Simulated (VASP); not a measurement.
# TaN (P-6m2) in VASP: further runs

TaN is run at these levels: PBEsol; tasks: vibrations by perturbation theory, elastic constants.

Program: VASP 6.6.1. These are calculated values, not measurements. Logs are shortened: lines on timing, memory, paths and dates and some standing lists are left out, and cuts for length are marked.

## 1. The cell of the first run

It takes space group P-6m2 (No. 187, hexagonal). The conventional cell has a = 2.938 Å, b = 2.938 Å, c = 2.883 Å, α = 90.00°, β = 90.00°, γ = 120.00°. Within 3.0 Å of Ta (site symmetry -6m2) lie 6 N at 2.23 Å and 8 Ta at 2.88 to 2.94 Å. Within 3.0 Å of N (site symmetry -6m2) lie 6 Ta at 2.23 Å and 8 N at 2.88 to 2.94 Å.

## 2. Vibrations by perturbation theory, PBEsol

Input file INCAR:

```
SYSTEM = TaN
ALGO = Normal
EDIFF = 1E-8
ENCUT = 520
GGA = PS
IBRION = 8
ISIF = 2
ISMEAR = -1
LASPH = .TRUE.
LCHARG = .FALSE.
LREAL = .FALSE.
LWAVE = .FALSE.
NELM = 100
NSW = 1
PREC = Accurate
SIGMA = 0.05
```

Input file KPOINTS:

```
k-points
0
G
  7 7 7
  0 0 0
```

Input file POSCAR:

```
TaN
1.0
    2.9380000000      0.0000000000      0.0000000000
   -1.4690000000      2.5443826363      0.0000000000
    0.0000000000      0.0000000000      2.8830000000
Ta N
1 1
Direct
    0.0000000000      0.0000000000      0.5000000000
    0.6666666667      0.3333333333      0.0000000000
```

Potentials or basis: VASP PAW PBE potentials, release 64 (Ta_pv, N).

Run with:

```bash
cat potpaw_PBE.64/Ta_pv/POTCAR potpaw_PBE.64/N/POTCAR > POTCAR
mpirun -np 1 vasp_std > vasp.out
```

OUTCAR:

```text
SYSTEM = TaN
   EDIFF = 1E-8
   ENCUT = 520
   GGA = PS
   IBRION = 8
   ISIF = 2
   ISMEAR = -1
   LASPH = .TRUE.
   LREAL = .FALSE.
   NELM = 100
   NSW = 1
   PREC = Accurate

 ion  position               nearest neighbor table
   1  0.000  0.000  0.500-   2 2.23   2 2.23   2 2.23   2 2.23   2 2.23   2 2.23
   2  0.667  0.333  0.000-   1 2.23   1 2.23   1 2.23   1 2.23   1 2.23   1 2.23

  LATTYP: Found a hexagonal cell.
 ALAT       =     2.9380000000
 C/A-ratio  =     0.9812797822

  Lattice vectors:

 A1 = (   2.9380000000,   0.0000000000,   0.0000000000)
 A2 = (  -1.4690000000,   2.5443826363,   0.0000000000)
 A3 = (   0.0000000000,   0.0000000000,   2.8830000000)

Analysis of symmetry for initial positions (statically):
=====================================================================
 Subroutine PRICEL returns:
 Original cell was already a primitive cell.

 Routine SETGRP: Setting up the symmetry group for a
 hexagonal supercell.

 Subroutine GETGRP returns: Found 12 space group operations
 (whereof 12 operations were pure point group operations)
 out of a pool of 24 trial point group operations.

The static configuration has the point symmetry D_3h.

Analysis of symmetry for dynamics (positions and initial velocities):
=====================================================================
 Subroutine PRICEL returns:
 Original cell was already a primitive cell.

 Routine SETGRP: Setting up the symmetry group for a
 hexagonal supercell.

 Subroutine GETGRP returns: Found 12 space group operations
 (whereof 12 operations were pure point group operations)
 out of a pool of 24 trial point group operations.

The dynamic configuration has the point symmetry D_3h.

 Subroutine INISYM returns: Found 12 space group operations
 (whereof 12 operations are pure point group operations),
 and found     1 'primitive' translations

----------------------------------------------------------------------------------------

                                     Primitive cell

  volume of cell :      21.5516

  direct lattice vectors                    reciprocal lattice vectors
     2.938000000  0.000000000  0.000000000     0.340367597  0.196511324  0.000000000
    -1.469000000  2.544382636  0.000000000     0.000000000  0.393022648  0.000000000
     0.000000000  0.000000000  2.883000000     0.000000000  0.000000000  0.346860909

  length of vectors
     2.938000000  2.938000000  2.883000000     0.393022648  0.393022648  0.346860909

  position of ions in fractional coordinates (direct lattice)
     0.000000000  0.000000000  0.500000000
     0.666666667  0.333333333  0.000000000

  ion indices of the primitive-cell ions
   primitive index   ion index
                 1           1
                 2           2

----------------------------------------------------------------------------------------

 KPOINTS: k-points

Automatic generation of k-mesh.
 Grid dimensions read from file:
 generate k-points for:    7    7    7

 Generating k-lattice:

  Cartesian coordinates                     Fractional coordinates (reciprocal lattice)
     0.048623942  0.028073046  0.000000000     0.142857143 -0.000000000  0.000000000
     0.000000000  0.056146093  0.000000000     0.000000000  0.142857143  0.000000000
     0.000000000  0.000000000  0.049551558     0.000000000  0.000000000  0.142857143

  Length of vectors
     0.056146093  0.056146093  0.049551558

  Shift w.r.t. Gamma in fractional coordinates (k-lattice)
     0.000000000  0.000000000  0.000000000

 Subroutine IBZKPT returns following result:
 ===========================================

 Found     32 irreducible k-points:

 Following reciprocal coordinates:
            Coordinates               Weight
  0.000000  0.000000  0.000000      1.000000
  0.142857  0.000000  0.000000      6.000000
  0.285714  0.000000  0.000000      6.000000
  0.428571 -0.000000  0.000000      6.000000
  0.142857  0.142857  0.000000      6.000000
  0.285714  0.142857  0.000000     12.000000
[... 16 lines left out ...]
  0.428571  0.142857  0.285714     12.000000
  0.285714  0.285714  0.285714     12.000000
 [... further k-points ...]
   k-points           NKPTS =     32   k-points in BZ     NKDIM =     32   number of bands    NBANDS=     12
   number of dos      NEDOS =    301   number of ions     NIONS =      2
   total plane-waves  NPLWV =  13824
   dimension x,y,z NGX =    24 NGY =   24 NGZ =   24
   dimension x,y,z NGXF=    48 NGYF=   48 NGZF=   48
   ions per type =               1   1
   NGX,Y,Z   is equivalent  to a cutoff of  13.58, 13.58, 13.84 a.u.
   NGXF,Y,Z  is equivalent  to a cutoff of  27.16, 27.16, 27.68 a.u.
 SYSTEM =  TaN
   PREC   = accura    normal or accurate (medium, high low for compatibility)
   ISTART =      0    job   : 0-new  1-cont  2-samecut
   ICHARG =      2    charge: 1-file 2-atom 10-const
   ISPIN  =      1    spin polarized calculation?
   LNONCOLLINEAR =      F non collinear calculations
   LSORBIT =      F    spin-orbit coupling
   LASPH  =      T    aspherical Exc in radial PAW
   ENCUT  =  520.0 eV  38.22 Ry    6.18 a.u.   5.46  5.46  5.36*2*pi/ulx,y,z
   NELM   =    100;   NELMIN=  2; NELMDL= -5     # of ELM steps
   EDIFF  = 0.1E-07   stopping-criterion for ELM
   LREAL  =      F    real-space projection
   EDIFFG = 0.1E-06   stopping-criterion for IOM
   NSW    =      1    number of steps for IOM
   IBRION =      8    ionic relax: 0-MD 1-quasi-New 2-CG
   NFREE  =      0    steps in history (QN), initial steepest desc. (CG)
   ISIF   =      2    stress and relaxation
   ISYM   =      2    0-nonsym 1-usesym 2-fastsym
   POTIM  = 0.5000    time-step for ionic-motion
   TEBEG  =    0.0;   TEEND  =   0.0 temperature during run
   PSTRESS=    0.0 pullay stress
   NELECT =      16.0000    total number of electrons
   NUPDOWN=      -1.0000    fix difference up-down
   EMIN   =  10.00;   EMAX   =-10.00  energy-range for DOS
   EFERMI =   0.00;   METHOD = LEGACY
   ISMEAR =    -1;   SIGMA  =   0.05  broadening in eV -4-tet -1-fermi 0-gaus
   EFERMI_NEDOS =   21; number of points for ismear=-14 and -15
   IALGO  =     38    algorithm
   IMIX   =      4    mixing-type and parameters
     AMIX     =   0.40;   BMIX     =  1.00
     AMIX_MAG =   1.60;   BMIX_MAG =  1.00
  volume/ion in A,a.u.               =      10.78        72.72
  Fermi-wavevector in a.u.,A,eV,Ry     =   1.482365  2.801264 29.897531  2.197407
  Thomas-Fermi vector in A             =   2.596160
   LORBIT       =      0    0 simple, 1 ext, 2 COOP (PROOUT), +10 PAW based schemes
   GGA     = PS    functional components
   LHFCALC =     F    Hartree Fock is set to
   AEXX    =    0.0000 exact exchange contribution
   IVDW    =     0    specifies the selected vdW correction
   LEPSILON=     F    determine dielectric tensor
   LRPA    =     F    only Hartree local field effects (RPA)
 non-spin polarized calculation
  energy-cutoff  :      520.00
  volume of cell :       21.55
 maximum number of plane-waves:       605
 NGX is ok and might be reduce to    24
   NGX = 11   NGY = 11   NGZ = 11

--------------------------------------- Ionic step        1  -------------------------------------------

 number of electron      16.0000001 magnetization

 Free energy of the ion-electron system (eV)
  ---------------------------------------------------
  ext. energy  EPLUGINS =         0.00000000
  ---------------------------------------------------
  free energy    TOTEN  =       -23.79939311 eV

  energy without entropy =      -23.79906365  energy(sigma->0) =      -23.79922838

 E-fermi :   8.1960     XC(G=0): -13.5052

 val. band max:        8.0301186568   @ k =   0.0000   0.0000   0.4286
 cond. band min:       8.3262408920   @ k =   0.0000   0.0000   0.2857
 fundamental gap:      0.2961222353
 Fermi energy:         8.1960257949

 k-point     1 :       0.0000    0.0000    0.0000
  band No.  band energies     occupation
      1     -26.6907      2.00000
      2     -26.4167      2.00000
      3     -26.4167      2.00000
      4      -9.6466      2.00000
      5       3.5292      2.00000
      6       3.5292      2.00000
      7       3.8653      2.00000
      8       5.1805      2.00000
      9      10.3057      0.00000
     10      11.6916      0.00000
     11      11.6916      0.00000
     12      12.0707      0.00000
[... 331 lines left out ...]
 k-point    24 :       0.2857    0.2857    0.2857
  band No.  band energies     occupation
      1     -27.1673      2.00000
      2     -27.0329      2.00000
      3     -26.8997      2.00000
      4      -7.3446      2.00000
      5       0.7462      2.00000
      6       1.7942      2.00000
      7       2.8412      2.00000
      8       7.3601      2.00000
      9      11.2493      0.00000
     10      12.5669      0.00000
     11      13.3248      0.00000
     12      14.3528      0.00000

 [... further k-points ...]
[... 5 lines left out ...]
  --------------------------------------------------------------------------------------
  -------------------------------------------------------------------------------------
  Total       -0.5107769     -0.5107769     -0.6096611      0.0000000      0.0000000      0.0000000
  in kB      -37.9719601    -37.9719601    -45.3231631      0.0000000      0.0000000      0.0000000
  external PRESSURE =     -40.4223611 kB  Pullay stress =       0.0000000 kB

 VOLUME and BASIS-vectors are now :
 -----------------------------------------------------------------------------
  energy-cutoff  :      520.00
  volume of cell :       21.55
      direct lattice vectors                 reciprocal lattice vectors
     2.938000000  0.000000000  0.000000000     0.340367597  0.196511324  0.000000000
    -1.469000000  2.544382636  0.000000000     0.000000000  0.393022648  0.000000000
     0.000000000  0.000000000  2.883000000     0.000000000  0.000000000  0.346860909

 POSITION                                       TOTAL-FORCE (eV/Angst)
 -----------------------------------------------------------------------------------
      0.00000      0.00000      1.44150        -0.000000      0.000000      0.000000
      1.46900      0.84813      0.00000         0.000000     -0.000000      0.000000
 -----------------------------------------------------------------------------------
    total drift:                               -0.000000      0.000000      0.000000

  FREE ENERGIE OF THE ION-ELECTRON SYSTEM (eV)
  ---------------------------------------------------
  free  energy   TOTEN  =       -23.7993931118 eV

  energy  without entropy=      -23.7990636482  energy(sigma->0) =      -23.79922838

[... ionic steps 2 to 3 ...]

--------------------------------------- Ionic step        4  -------------------------------------------

------------------------ aborting loop because EDIFF is reached ----------------------------------------
[... 11 lines left out ...]
[... ionic steps 8 to 8 ...]

--------------------------------------- Ionic step        9  -------------------------------------------

 Free energy of the ion-electron system (eV)
  ---------------------------------------------------
  ---------------------------------------------------
  free energy    TOTEN  =        -0.23297804 eV

  energy without entropy =       -0.23297804

------------------------ aborting loop because EDIFF is reached ----------------------------------------

 INTERNAL STRAIN TENSOR  FOR ION    2  DIRECTION 3   (eV/Angst):
 -----------------------------------------------------------------------------
     0.00206  0.00000 -0.00000
     0.00000  0.00206  0.00000
     0.00000 -0.00000  0.00967

 INTERNAL STRAIN TENSOR FOR ION    2 for displacements in x,y,z  (eV/Angst):
          X           Y           Z          XY          YZ          ZX
  --------------------------------------------------------------------------------
  x     0.00000    -0.00000     0.00000    -1.42347     0.00000     0.00000
  y    -1.42347     1.42347     0.00000     0.00000     0.00000     0.00000
  z     0.00000     0.00000     0.00000     0.00000     0.00000     0.00000

 SECOND DERIVATIVES (NOT SYMMETRIZED)
 ------------------------------------
               1X          1Y          1Z          2X          2Y          2Z
  1X   -13.181596    0.000000    0.000000   13.181596    0.000000    0.000000
  1Y     0.000000  -13.181596    0.000000    0.000000   13.181596    0.000000
  1Z    -0.000000    0.000000  -13.724948    0.000000    0.000000   13.724948
  2X    13.178766    0.000000    0.000000  -13.178766    0.000000    0.000000
  2Y     0.000000   13.178766    0.000000    0.000000  -13.178766    0.000000
  2Z     0.000000   -0.000000   13.717054    0.000000    0.000000  -13.717054

 Eigenvectors and eigenvalues of the dynamical matrix
 ----------------------------------------------------

   1 f  =   16.061800 THz   100.919266 2PiTHz  535.763977 cm-1    66.426237 meV
             X         Y         Z           dx          dy          dz
      0.000000  0.000000  1.441500     0.000000    0.000000   -0.268062
      1.469000  0.848128  0.000000     0.000000    0.000000    0.963402
[... 21 lines left out ...]
   6 f/i=    0.001193 THz     0.007497 2PiTHz    0.039800 cm-1     0.004935 meV
             X         Y         Z           dx          dy          dz
      0.000000  0.000000  1.441500     0.000000   -0.000000    0.963402
      1.469000  0.848128  0.000000     0.000000    0.000000    0.268062

--------------------------------------------------------------------------------------------------------

 ELASTIC MODULI CONTR FROM IONIC RELAXATION (kBar)
 Direction    XX          YY          ZZ          XY          YZ          ZX
 --------------------------------------------------------------------------------
 XX          -3.9669      3.9669      0.0000     -0.0000      0.0000      0.0000
 YY           3.9669     -3.9669      0.0000      0.0000      0.0000      0.0000
 ZZ           0.0000      0.0000      0.0000      0.0000      0.0000      0.0000
 XY          -0.0000      0.0000      0.0000     -3.9669      0.0000      0.0000
 YZ           0.0000      0.0000      0.0000      0.0000      0.0000      0.0000
 ZX           0.0000      0.0000      0.0000      0.0000      0.0000      0.0000
 --------------------------------------------------------------------------------
```

Run time: 69 s. Hardware: 1 thread of Intel Xeon Platinum 8559C (Emerald Rapids), shared host; peak memory 0.21 GiB.

Results:

```
Highest phonon frequency at Γ : 536 cm⁻¹
```

Phonon frequencies in cm⁻¹ (negative: imaginary):
| q point | frequencies |
| --- | --- |
| (0.000, 0.000, 0.000) | 0 0 0 525 525 536 |

Caveat: the cell stands under pressure or tension, which shifts response properties; the PAW data sets were made with another functional, which shifts forces and pressure a little; spin-orbit coupling is left out, which moves the levels of the heavy elements.

## 3. Elastic constants, PBEsol

Input file INCAR:

```
PREC = Accurate
ENCUT = 600
EDIFF = 1E-8
ISMEAR = -1
SIGMA = 0.05
LREAL = F
LASPH = T
NELM = 100
ALGO = Normal
ISIF = 3
LWAVE = F
LCHARG = F
GGA = PS
IBRION = 6
NFREE = 2
POTIM = 0.015
NSW = 1
```

Input file KPOINTS:

```
Automatic mesh
0
Gamma
  7 7 7
```

POSCAR is that of step 2.

Potentials or basis: VASP PAW PBE potentials, release 64 (Ta_pv, N).

Run with:

```bash
cat potpaw_PBE.64/Ta_pv/POTCAR potpaw_PBE.64/N/POTCAR > POTCAR
mpirun -np 1 vasp_std > vasp.out
```

Run time: 2 min. Hardware: 1 thread of Intel Xeon Platinum 8559C (Emerald Rapids), shared host; peak memory 0.19 GiB.

It converged, with:

```
Voigt bulk modulus            : 347 GPa
Highest phonon frequency at Γ : 536 cm⁻¹
```

Phonon frequencies in cm⁻¹ (negative: imaginary):
| q point | frequencies |
| --- | --- |
| (0.000, 0.000, 0.000) | 0 0 0 525 525 536 |

Elastic tensor in Voigt notation (GPa, in the Cartesian axes of the cell as first typed):
```
674 176 149   0   0   0
176 674 149   0   0   0
149 149 824   0   0   0
  0   0   0 244   0   0
  0   0   0   0 244   0
  0   0   0   0   0 249
```

Clamped-ion elastic tensor (GPa):
```
675 175 149   0   0   0
175 675 149   0   0   0
149 149 824   0   0   0
  0   0   0 244   0   0
  0   0   0   0 244   0
  0   0   0   0   0 250
```

Note on the elastic constants: the pressures along x, y and z are −3.9, −3.9 and −4.7 GPa, from OUTCAR's first "in kB" line. That line isn't among those quoted here. VASP's IBRION = 6 tables leave the pressure out of the nine constants of the upper-left block (C11, C12, …, C33). This is a convention, and it matters only for a stressed cell: the moduli and the test of stability need the slopes of stress against strain, which include it. So each of those nine had the mean of the pressures along its two axes added, and the others, such as C44, are unchanged. For a stress that isn't hydrostatic this is approximate, and the constants may still be off by about 0.74 GPa. That makes C11 674 GPa in place of 678, and the Voigt bulk modulus 347 GPa in place of 351.

Caveat: the cell is under stress, which shifts elastic constants; the PAW data sets were made with another functional, which shifts forces and pressure a little; spin-orbit coupling is left out, which moves the levels of the heavy elements.
